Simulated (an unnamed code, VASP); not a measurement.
## ZrF2 in VASP and in the unnamed code

Contents of INCAR:

```
SYSTEM = ZrF2
PREC     = Accurate       ! precision mode
ENCUT    = 1350           ! plane-wave cutoff, eV
EDIFF    = 1E-7           ! SCF threshold, eV
ISMEAR   = 0              ! smearing method
SIGMA    = 0.1            ! smearing width, eV
LREAL    = .FALSE.        ! projectors in reciprocal space
LASPH    = .TRUE.         ! aspherical terms in the spheres
NELM     = 120            ! most SCF steps
ALGO     = Normal         ! electronic algorithm
ISIF     = 3              ! what is computed and relaxed
LWAVE    = .FALSE.        ! write WAVECAR
LCHARG   = .FALSE.        ! write CHGCAR
GGA      = PE             ! functional
IBRION   = 2              ! ionic algorithm
NSW      = 90             ! ionic steps
EDIFFG   = -0.04          ! ionic threshold
GGA_COMPAT= .FALSE.      
NELMIN   = 4
```

The input KPOINTS:

```
Automatic mesh
0
G
  6 6 6
  0 0 0
```

POSCAR

```
ZrF2
1.0
   -2.1698500400      2.1698500400      3.2061999900
    2.1698500400     -2.1698500400      3.2061999900
    2.1698500400      2.1698500400     -3.2061999900
Zr F
2 4
Direct
    0.2500000000      0.7500000000      0.5000000000
    0.5000000000      0.5000000000      0.0000000000
    0.3750000000      0.1250000000      0.2500000000
    0.8750000000      0.1250000000      0.7500000000
    0.8750000000      0.1250000000      0.2500000000
    0.8750000000      0.6250000000      0.7500000000
```

Input for the unnamed code:

```yaml
crystal:
  lattice:
    - [-2.16985004, 2.16985004, 3.20619999]
    - [2.16985004, -2.16985004, 3.20619999]
    - [2.16985004, 2.16985004, -3.20619999]
  atoms:
    - { symbol: Zr, position: [0.25, 0.75, 0.5] }
    - { symbol: Zr, position: [0.5, 0.5, 0.0] }
    - { symbol: F, position: [0.375, 0.125, 0.25] }
    - { symbol: F, position: [0.875, 0.125, 0.75] }
    - { symbol: F, position: [0.875, 0.125, 0.25] }
    - { symbol: F, position: [0.875, 0.625, 0.75] }
basis:
  ecutwfc: 420
kpoints:
  mp_grid: { grid: [6, 6, 6] }
hamiltonian:
  xc: pbe
scf:
  occupations: { method: gaussian, width: 0.1 }
  lower_state_search: "off"
output:
  forces: true
  stress: true
  eigenvalues: true
relax:
  adjacent_minimum: "off"
  f_tol: 0.04
  max_steps: 70
  cell: { stress_tol: 0.4 }
```

Alike in both runs: task relaxation of cell and atoms; functional PBE; k mesh 6 × 6 × 6; occupations gaussian, width 0.1 eV; no spin polarisation.

|  | VASP | unnamed code |
| --- | --- | --- |
| version | VASP 6.6.1 | unnamed code |
| potentials or method | VASP PAW PBE potentials, release 64 (Zr_sv, F_h) | scalar-relativistic, plane waves, PAW |
| plane-wave cutoff (eV) | 1350 | 420 |
| valence electrons in the cell | 52 | 52 |

The unnamed code gave:

| Item | Value |
| --- | --- |
| gap on the k mesh at the Fermi level, each at its own relaxed structure (eV) | none |
| relaxed volume (Å³/atom) | 12.96 |
| relaxed length of the cell vector where the two differ most in proportion (Å) | 5.609 |

Q: Which values does VASP return?

A: gap on the k mesh at the Fermi level, each at its own relaxed structure (eV): none; relaxed volume (Å³/atom): 12.49; relaxed length of the cell vector where the two differ most in proportion (Å): 5.458.

A gap of «none» marks a metal or a gap that the smearing closes.

Noted on VASP's run: the volume moved by over 15 %.

Time and hardware:

- unnamed code: 30 s of wall time on 1 thread of an AMD EPYC 9R45 (Zen 5), started by `dft run input.yaml --threads 1 --pin off --max-ram 2560MiB --backend cpu --events-out ev --progress --plain --runs-dir out`.

Each run was timed once on a shared host, so it is rough. The unnamed code's time covers its whole relaxation, of 26 steps. The unnamed code was a development build. These times show the scale of the cost.
